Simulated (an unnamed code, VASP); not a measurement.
# TaTl: VASP beside the unnamed code

INCAR

```
PREC = Accurate ; ENCUT = 600
EDIFF = 1E-6 ; ISMEAR = 0
SIGMA = 0.1 ; LREAL = False
LASPH = True ; NELM = 80
ALGO = Fast ; ISIF = 3
LWAVE = False ; LCHARG = False
GGA = PE ; IBRION = 2
NSW = 100 ; EDIFFG = -0.01
```

Contents of KPOINTS:

```
Automatic mesh
0
Gamma
  16 16 16
```

File POSCAR:

```
TaTl
1.0
    0.0000000000      3.1525345433      3.1525345433
    3.1525345433      0.0000000000      3.1525345433
    3.1525345433      3.1525345433      0.0000000000
Ta Tl
1 1
Direct
    0.0000000000      0.0000000000      0.0000000000
    0.2500000000      0.2500000000      0.2500000000
```

Input for the unnamed code:

```yaml
crystal:
  lattice:
    - [0.0, 3.1525345433, 3.1525345433]
    - [3.1525345433, 0.0, 3.1525345433]
    - [3.1525345433, 3.1525345433, 0.0]
  atoms:
    - { symbol: Ta, position: [0.0, 0.0, 0.0] }
    - { symbol: Tl, position: [0.25, 0.25, 0.25] }
basis:
  ecutwfc: 420
kpoints:
  mp_grid: { grid: [16, 16, 16] }
hamiltonian:
  xc: pbe
scf:
  occupations: { method: gaussian, width: 0.1 }
output:
  forces: true
  stress: true
  eigenvalues: true
relax:
  adjacent_minimum: "off"
  f_tol: 0.01
  max_steps: 80
  cell: { stress_tol: 0.05 }
```

Alike in both runs: task relaxation of cell and atoms; functional PBE; k mesh 16 × 16 × 16; occupations gaussian, width 0.1 eV; no spin polarisation.

|  | VASP | unnamed code |
| --- | --- | --- |
| version | VASP 6.6.1 | unnamed code |
| potentials or method | VASP PAW PBE potentials, release 64 (Ta_pv, Tl_d) | scalar-relativistic, plane waves, PAW |
| plane-wave cutoff (eV) | 600 | 420 |
| valence electrons in the cell | 24 | 26 |

|  | VASP | unnamed code | unnamed code less VASP |
| --- | --- | --- | --- |
| gap on the k mesh at the Fermi level, each at its own relaxed structure (eV) | none | none | - |
| relaxed volume (Å³/atom) | 31.33 | 31.33 | 0.000 |
| relaxed length of the cell vector where the two differ most in proportion (Å) | 4.458 | 4.458 | 0.0000 |

A gap of «none» marks a metal or a gap that the smearing closes. VASP's potentials hold 24 valence electrons a cell and the unnamed code's 26, so a difference there can come from the potentials and not from the codes.

Spin-orbit coupling is off throughout. Noted on VASP's run: the relaxation stopped at its first step, so nothing moved.

Cost of the runs:

- unnamed code: 40 s of wall time on 1 thread of an Intel Xeon Platinum 8259CL (Skylake/Cascade Lake), started by `dft run input.yaml --threads 1 --pin off --max-ram 2560MiB --backend cpu --events-out ev --progress --plain --runs-dir out`.

Each run was timed once on a shared host, so it is rough. The unnamed code's time covers its whole relaxation, of 2 steps. The unnamed code was a development build. These times show the scale of the cost.
